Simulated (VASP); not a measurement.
# TaAs3 (R-3m) in VASP: notebook

TaAs3 is run at these levels: PBE; tasks: relaxation of cell and atoms, single point.

All numbers are computed with VASP 6.6.1; they aren't measurements. Logs are shortened: lines on timing, memory, paths and dates and some standing lists are left out, and cuts for length are marked.

**1. The cell of the first run**

Symmetry: R-3m, No. 166, trigonal system. The conventional cell has a = 7.402 Å, b = 7.402 Å, c = 10.428 Å, α = 90.00°, β = 90.00°, γ = 120.00°. Within 3.5 Å of Ta (site symmetry 3m) lie 6 As at 2.62 to 2.99 Å. Within 3.0 Å of As (site symmetry m) lie 2 As at 2.22 Å and 2 Ta at 2.62 to 2.99 Å.

**2. Relaxation of cell and atoms, PBE**

The input, INCAR:

```
SYSTEM = TaAs3
ALGO = Normal ; EDIFF = 1E-6
EDIFFG = -0.04 ; ENCUT = 600
GGA = PE ; IBRION = 2
ISIF = 3 ; ISMEAR = 0
LASPH = .True. ; LCHARG = .False.
LREAL = .False. ; LWAVE = .False.
NELM = 80 ; NSW = 90
PREC = Accurate ; SIGMA = 0.1
```

The input, KPOINTS:

```
k-points
0
Gamma
  3 3 3
  0 0 0
```

The input, POSCAR:

```
TaAs3
1.0
    3.7010131965      2.1367809653      3.4759809020
   -3.7010131965      2.1367809653      3.4759809020
    0.0000000000     -4.2735619305      3.4759809020
Ta As
2 6
Direct
    0.2690000000      0.2690000000      0.2690000000
    0.7310000000      0.7310000000      0.7310000000
    0.7970000000      0.2520000000      0.7970000000
    0.7970000000      0.7970000000      0.2520000000
    0.2520000000      0.7970000000      0.7970000000
    0.2030000000      0.7480000000      0.2030000000
    0.7480000000      0.2030000000      0.2030000000
    0.2030000000      0.2030000000      0.7480000000
```

Potentials or basis: VASP PAW PBE potentials, release 64 (Ta_pv, As).

On the command line:

```bash
$ cat potpaw_PBE.64/Ta_pv/POTCAR potpaw_PBE.64/As/POTCAR > POTCAR
$ mpirun -np 1 vasp_std > vasp.out
```

OUTCAR:

```text
SYSTEM = TaAs3
   EDIFF = 1E-6
   EDIFFG = -0.04
   ENCUT = 600
   GGA = PE
   IBRION = 2
   ISIF = 3
   ISMEAR = 0
   LASPH = .True.
   LREAL = .False.
   NELM = 80
   NSW = 90
   PREC = Accurate

 ion  position               nearest neighbor table
   1  0.269  0.269  0.269-   8 2.62   7 2.62   6 2.62   8 2.99   6 2.99   7 2.99
   2  0.731  0.731  0.731-   4 2.62   3 2.62   5 2.62   4 2.99   5 2.99   3 2.99
   3  0.797  0.252  0.797-   7 2.22   8 2.22   2 2.62   2 2.99
   4  0.797  0.797  0.252-   6 2.22   7 2.22   2 2.62   2 2.99
   5  0.252  0.797  0.797-   6 2.22   8 2.22   2 2.62   2 2.99
   6  0.203  0.748  0.203-   5 2.22   4 2.22   1 2.62   1 2.99
   7  0.748  0.203  0.203-   3 2.22   4 2.22   1 2.62   1 2.99
   8  0.203  0.203  0.748-   3 2.22   5 2.22   1 2.62   1 2.99

  LATTYP: Found a trigonal (rhomboedric) cell.
 ALAT       =     5.5086999197
 COS(alpha) =     0.0972384941

  Lattice vectors:

 A1 = (   3.7010131965,   2.1367809653,   3.4759809020)
 A2 = (  -3.7010131965,   2.1367809653,   3.4759809020)
 A3 = (   0.0000000000,  -4.2735619305,   3.4759809020)

Analysis of symmetry for initial positions (statically):
=====================================================================
 Subroutine PRICEL returns:
 Original cell was already a primitive cell.

 Routine SETGRP: Setting up the symmetry group for a
 trigonal (rhombohedral) supercell.

 Subroutine GETGRP returns: Found 12 space group operations
 (whereof 12 operations were pure point group operations)
 out of a pool of 12 trial point group operations.

The static configuration has the point symmetry D_3d.

Analysis of symmetry for dynamics (positions and initial velocities):
=====================================================================
 Subroutine PRICEL returns:
 Original cell was already a primitive cell.

 Routine SETGRP: Setting up the symmetry group for a
 trigonal (rhombohedral) supercell.

 Subroutine GETGRP returns: Found 12 space group operations
 (whereof 12 operations were pure point group operations)
 out of a pool of 12 trial point group operations.

The dynamic configuration has the point symmetry D_3d.

 Subroutine INISYM returns: Found 12 space group operations
 (whereof 12 operations are pure point group operations),
 and found     1 'primitive' translations

----------------------------------------------------------------------------------------

                                     Primitive cell

  volume of cell :     164.9337

  direct lattice vectors                    reciprocal lattice vectors
     3.701013196  2.136780965  3.475980902     0.135098140  0.077998948  0.095896192
    -3.701013196  2.136780965  3.475980902    -0.135098140  0.077998948  0.095896192
     0.000000000 -4.273561930  3.475980902     0.000000000 -0.155997895  0.095896192

  length of vectors
     5.508699920  5.508699920  5.508699920     0.183115873  0.183115873  0.183115873

  position of ions in fractional coordinates (direct lattice)
     0.269000000  0.269000000  0.269000000
     0.731000000  0.731000000  0.731000000
     0.797000000  0.252000000  0.797000000
     0.797000000  0.797000000  0.252000000
     0.252000000  0.797000000  0.797000000
     0.203000000  0.748000000  0.203000000
     0.748000000  0.203000000  0.203000000
     0.203000000  0.203000000  0.748000000

  ion indices of the primitive-cell ions
   primitive index   ion index
                 1           1
                 2           2
                 3           3
                 4           4
                 5           5
                 6           6
                 7           7
                 8           8

----------------------------------------------------------------------------------------

 KPOINTS: k-points

Automatic generation of k-mesh.
 Grid dimensions read from file:
 generate k-points for:    3    3    3

 Generating k-lattice:

  Cartesian coordinates                     Fractional coordinates (reciprocal lattice)
     0.045032713  0.025999649  0.031965397     0.333333333  0.000000000  0.000000000
    -0.045032713  0.025999649  0.031965397     0.000000000  0.333333333  0.000000000
     0.000000000 -0.051999298  0.031965397    -0.000000000 -0.000000000  0.333333333

  Length of vectors
     0.061038624  0.061038624  0.061038624

  Shift w.r.t. Gamma in fractional coordinates (k-lattice)
     0.000000000  0.000000000  0.000000000

 Subroutine IBZKPT returns following result:
 ===========================================

 Found      6 irreducible k-points:

 Following reciprocal coordinates:
            Coordinates               Weight
  0.000000  0.000000  0.000000      1.000000
  0.333333  0.000000  0.000000      6.000000
  0.333333  0.333333  0.000000      6.000000
 -0.333333  0.333333  0.000000      6.000000
  0.333333  0.333333  0.333333      2.000000
 -0.333333  0.333333  0.333333      6.000000
   k-points           NKPTS =      6   k-points in BZ     NKDIM =      6   number of bands    NBANDS=     31
   number of dos      NEDOS =    301   number of ions     NIONS =      8
   total plane-waves  NPLWV = 110592
   dimension x,y,z NGX =    48 NGY =   48 NGZ =   48
   dimension x,y,z NGXF=    96 NGYF=   96 NGZF=   96
   ions per type =               2   6
   NGX,Y,Z   is equivalent  to a cutoff of  14.49, 14.49, 14.49 a.u.
   NGXF,Y,Z  is equivalent  to a cutoff of  28.97, 28.97, 28.97 a.u.
 SYSTEM =  TaAs3
   PREC   = accura    normal or accurate (medium, high low for compatibility)
   ISTART =      0    job   : 0-new  1-cont  2-samecut
   ICHARG =      2    charge: 1-file 2-atom 10-const
   ISPIN  =      1    spin polarized calculation?
   LNONCOLLINEAR =      F non collinear calculations
   LSORBIT =      F    spin-orbit coupling
   LASPH  =      T    aspherical Exc in radial PAW
   ENCUT  =  600.0 eV  44.10 Ry    6.64 a.u.  11.00 11.00 11.00*2*pi/ulx,y,z
   NELM   =     80;   NELMIN=  2; NELMDL= -5     # of ELM steps
   EDIFF  = 0.1E-05   stopping-criterion for ELM
   LREAL  =      F    real-space projection
   EDIFFG = -.4E-01   stopping-criterion for IOM
   NSW    =     90    number of steps for IOM
   IBRION =      2    ionic relax: 0-MD 1-quasi-New 2-CG
   NFREE  =      1    steps in history (QN), initial steepest desc. (CG)
   ISIF   =      3    stress and relaxation
   ISYM   =      2    0-nonsym 1-usesym 2-fastsym
   POTIM  = 0.5000    time-step for ionic-motion
   TEBEG  =    0.0;   TEEND  =   0.0 temperature during run
   PSTRESS=    0.0 pullay stress
   NELECT =      52.0000    total number of electrons
   NUPDOWN=      -1.0000    fix difference up-down
   EMIN   =  10.00;   EMAX   =-10.00  energy-range for DOS
   EFERMI =   0.00;   METHOD = LEGACY
   ISMEAR =     0;   SIGMA  =   0.10  broadening in eV -4-tet -1-fermi 0-gaus
   EFERMI_NEDOS =   21; number of points for ismear=-14 and -15
   IALGO  =     38    algorithm
   IMIX   =      4    mixing-type and parameters
     AMIX     =   0.40;   BMIX     =  1.00
     AMIX_MAG =   1.60;   BMIX_MAG =  1.00
  volume/ion in A,a.u.               =      20.62       139.13
  Fermi-wavevector in a.u.,A,eV,Ry     =   1.114225  2.105580 16.891594  1.241497
  Thomas-Fermi vector in A             =   2.250818
   LORBIT       =      0    0 simple, 1 ext, 2 COOP (PROOUT), +10 PAW based schemes
   GGA     = PE    functional components
   LHFCALC =     F    Hartree Fock is set to
   AEXX    =    0.0000 exact exchange contribution
   IVDW    =     0    specifies the selected vdW correction
   LEPSILON=     F    determine dielectric tensor
   LRPA    =     F    only Hartree local field effects (RPA)
 conjugate gradient relaxation of ions
 non-spin polarized calculation
 Gauss-broadening in eV      SIGMA  =   0.10
  energy-cutoff  :      600.00
  volume of cell :      164.93
 maximum number of plane-waves:      5516
 NGX is ok and might be reduce to    48

--------------------------------------- Ionic step        1  -------------------------------------------

 number of electron      51.9999996 magnetization

 Free energy of the ion-electron system (eV)
  ---------------------------------------------------
  ext. energy  EPLUGINS =         0.00000000
  ---------------------------------------------------
  free energy    TOTEN  =       -46.01257786 eV

  energy without entropy =      -45.96327337  energy(sigma->0) =      -45.98792561

------------------------ aborting loop because EDIFF is reached ----------------------------------------

  FORCE on cell =-STRESS in cart. coord.  units (eV):
  Direction    XX          YY          ZZ          XY          YZ          ZX
  --------------------------------------------------------------------------------------
  -------------------------------------------------------------------------------------
  Total       17.1951691     17.1951691      5.7677314      0.0000000      0.0000000      0.0000000
  in kB      167.0351074    167.0351074     56.0281571      0.0000000      0.0000000      0.0000000
  external PRESSURE =     130.0327906 kB  Pullay stress =       0.0000000 kB
[... 29 lines left out ...]
--------------------------------------- Ionic step        2  -------------------------------------------

 number of electron      51.9999996 magnetization

 E-fermi :   3.6992     XC(G=0):  -9.6224

 val. band max:        3.6694687427   @ k =   0.3333   0.0000   0.0000
 cond. band min:       3.7607026946   @ k =   0.3333   0.0000   0.0000
 fundamental gap:      0.0912339519
 Fermi energy:         3.6992047073

 k-point     1 :       0.0000    0.0000    0.0000
  band No.  band energies     occupation
      1     -32.1090      2.00000
      2     -32.1085      2.00000
      3     -32.0942      2.00000
      4     -32.0942      2.00000
      5     -32.0933      2.00000
      6     -32.0933      2.00000
[... 270 lines left out ...]
  FREE ENERGIE OF THE ION-ELECTRON SYSTEM (eV)
  ---------------------------------------------------
  free  energy   TOTEN  =       -48.3208612455 eV

  energy  without entropy=      -48.2656321025  energy(sigma->0) =      -48.29324667

 E-fermi :   4.7669     XC(G=0): -10.1002

 val. band max:        4.7165478793   @ k =  -0.3333   0.3333   0.3333
 cond. band min:       4.7913426830   @ k =   0.3333   0.0000   0.0000
 fundamental gap:      0.0747948037
 Fermi energy:         4.7669264710

 k-point     1 :       0.0000    0.0000    0.0000
  band No.  band energies     occupation
      1     -30.8624      2.00000
      2     -30.8615      2.00000
      3     -30.8229      2.00000
      4     -30.8229      2.00000
      5     -30.8209      2.00000
      6     -30.8209      2.00000
[... 193 lines left out ...]
     30       5.4409      0.00000
     31       6.2477      0.00000

[... ionic steps 4 to 48 ...]

--------------------------------------- Ionic step       49  -------------------------------------------

 number of electron      52.0000002 magnetization

------------------------ aborting loop because EDIFF is reached ----------------------------------------
[... 79 lines left out ...]
--------------------------------------- Ionic step       51  -------------------------------------------

 number of electron      52.0000002 magnetization

 Free energy of the ion-electron system (eV)
  ---------------------------------------------------
  ext. energy  EPLUGINS =         0.00000000
  ---------------------------------------------------
  free energy    TOTEN  =       -51.14050652 eV

  energy without entropy =      -51.11492763  energy(sigma->0) =      -51.12771708

 E-fermi :   6.6280     XC(G=0): -11.1238

 val. band max:        6.6102163037   @ k =  -0.3333   0.3333   0.0000
 cond. band min:       6.6712053178   @ k =   0.3333   0.3333   0.0000
 fundamental gap:      0.0609890140
 Fermi energy:         6.6279782087

 k-point     1 :       0.0000    0.0000    0.0000
  band No.  band energies     occupation
      1     -28.5598      2.00000
      2     -28.5598      2.00000
      3     -28.5450      2.00000
      4     -28.5137      2.00000
      5     -28.5137      2.00000
      6     -28.1271      2.00000
[... 228 lines left out ...]
  FREE ENERGIE OF THE ION-ELECTRON SYSTEM (eV)
  ---------------------------------------------------
  free  energy   TOTEN  =       -51.1405065161 eV

  energy  without entropy=      -51.1149276349  energy(sigma->0) =      -51.12771708

 reached required accuracy - stopping structural energy minimisation
```

Run time: 18 min. Hardware: 1 thread of Intel Xeon 6975P-C (Granite Rapids), shared host; peak memory 0.36 GiB.

What came out:

```
Free energy                           : -51.1405 eV
Relaxed volume                        : 18.79 Å³/atom
Relaxed cell                          : a = 5.339 Å, b = 5.339 Å, c = 5.339 Å, α = 94.98°, β = 94.98°, γ = 94.98°
Space group after relaxing (to 0.1 Å) : R-3m (No. 166)
Energy gained by relaxing             : 641.0 meV/atom
Ionic steps                           : 51
Pressure after relaxing               : 0.2 GPa
Largest force after relaxing          : 0.022 eV/Å
Band gap on the k mesh                : zero (bands 26 and 27 overlap by 0.75 eV)
```

Forces in eV/Å, atoms in the order of the input:
```
Ta   0.000  0.000  0.012
Ta   0.000  0.000 -0.012
As   0.014 -0.008  0.014
As   0.000  0.017  0.014
As  -0.014 -0.008  0.014
As  -0.014  0.008 -0.014
As   0.014  0.008 -0.014
As   0.000 -0.017 -0.014
```

The path:
```tsv
step	energy change (eV)	largest force (eV/Å)	pressure (GPa)	volume (Å³)
1	0.0000	4.9934	13.00	164.93
3	-2.3083	0.9115	-6.32	184.75
5	-3.0249	0.8572	-1.25	169.03
7	-3.4495	1.2565	0.27	160.18
9	-3.6359	0.4607	-0.60	158.09
11	-3.6766	0.1679	0.84	155.55
13	-3.6866	0.1304	-0.42	157.28
15	-3.7025	0.1189	0.43	156.32
17	-3.7082	0.1282	-0.43	157.78
19	-3.7231	0.4534	0.45	157.10
21	-3.7397	0.5220	0.33	157.49
23	-3.7749	0.9433	-0.20	159.21
25	-3.8121	1.0324	-0.60	159.68
27	-4.0382	1.6752	-2.53	161.70
29	-4.2855	2.0040	-3.38	163.15
31	-4.3603	1.5908	-3.15	163.91
33	-4.3907	1.0641	-2.41	163.38
35	-4.5254	0.9632	-1.39	160.93
37	-4.6726	0.9056	5.49	150.10
39	-4.8242	0.6083	1.35	154.70
41	-4.9671	0.3738	-0.82	155.42
43	-5.0606	0.4346	1.90	149.50
45	-5.0925	0.1538	-0.26	151.31
47	-5.1161	0.1694	0.06	150.53
49	-5.1255	0.0791	-0.06	150.63
51	-5.1279	0.0219	0.19	150.34
```

Final structure:
```cif
data_structure
_symmetry_space_group_name_H-M 'P 1'
_symmetry_Int_Tables_number 1
_cell_length_a 5.3388
_cell_length_b 5.3388
_cell_length_c 5.3388
_cell_angle_alpha 94.979
_cell_angle_beta 94.979
_cell_angle_gamma 94.979
_cell_volume 150.34
loop_
_atom_site_label
_atom_site_type_symbol
_atom_site_fract_x
_atom_site_fract_y
_atom_site_fract_z
_atom_site_occupancy
Ta1 Ta 0.16878 0.16878 0.16878 1
Ta2 Ta 0.83122 0.83122 0.83122 1
As1 As 0.76304 0.32681 0.76304 1
As2 As 0.76304 0.76304 0.32681 1
As3 As 0.32681 0.76304 0.76304 1
As4 As 0.23696 0.67319 0.23696 1
As5 As 0.67319 0.23696 0.23696 1
As6 As 0.23696 0.23696 0.67319 1
```

Caveat: the k points lie up to 0.40 Å⁻¹ apart in the final cell, too coarse for converged energies and pressures of a metal; spin-orbit coupling is left out, which moves the levels of the heavy elements.

(Part 1 of 2 ends here.)

The gap in the log of VASP goes by the Fermi energy; the results here count the filled bands.